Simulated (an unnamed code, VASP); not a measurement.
# One calculation of Cs3Si, two programs

```
Cs Si
1.0
     5.87946    0.00000    0.00000
     0.00000    5.87946    0.00000
     0.00000    0.00000    5.87946
Cs Si
3 1
Direct
  0.00000 0.50000 0.50000
  0.50000 0.00000 0.50000
  0.50000 0.50000 0.00000
  0.00000 0.00000 0.00000
```

Alike in both runs: task relaxation of cell and atoms; functional PBE; k mesh 8 × 8 × 8; occupations gaussian, width 0.1 eV; no spin polarisation.

```csv
,VASP,unnamed code
version,VASP 6.6.1,unnamed code
potentials or method,"VASP PAW PBE potentials, release 64 (Cs_sv, Si)","scalar-relativistic, plane waves, PAW"
plane-wave cutoff (eV),600,420
valence electrons in the cell,31,31
```

```csv
,VASP,unnamed code,unnamed code less VASP
"gap on the k mesh at the Fermi level, each at its own relaxed structure (eV)",none,none,-
relaxed volume (Å³/atom),53.15,52.70,-0.457
relaxed length of the cell vector where the two differ most in proportion (Å),5.969,5.951,-0.0172
```

A gap of «none» marks a metal or a gap that the smearing closes.

Spin-orbit coupling is off throughout.

Run times:

|  | VASP | unnamed code |
| --- | --- | --- |
| wall time | not given | 45 s |
| run on | 1 core | 1 thread |
| processor | Intel Xeon 6975P-C (Granite Rapids) | Arm Neoverse V1 |
| launch command | `mpirun -np 1 vasp_std > vasp.out` | `dft run input.yaml --threads 1 --pin off --max-ram 2560MiB --backend cpu --events-out ev --progress --plain --runs-dir out` |

Each run was timed once on a host shared with other jobs, which can slow it. The unnamed code's time covers its whole relaxation, of 4 steps. The unnamed code was a development build. These times show the scale of the cost.
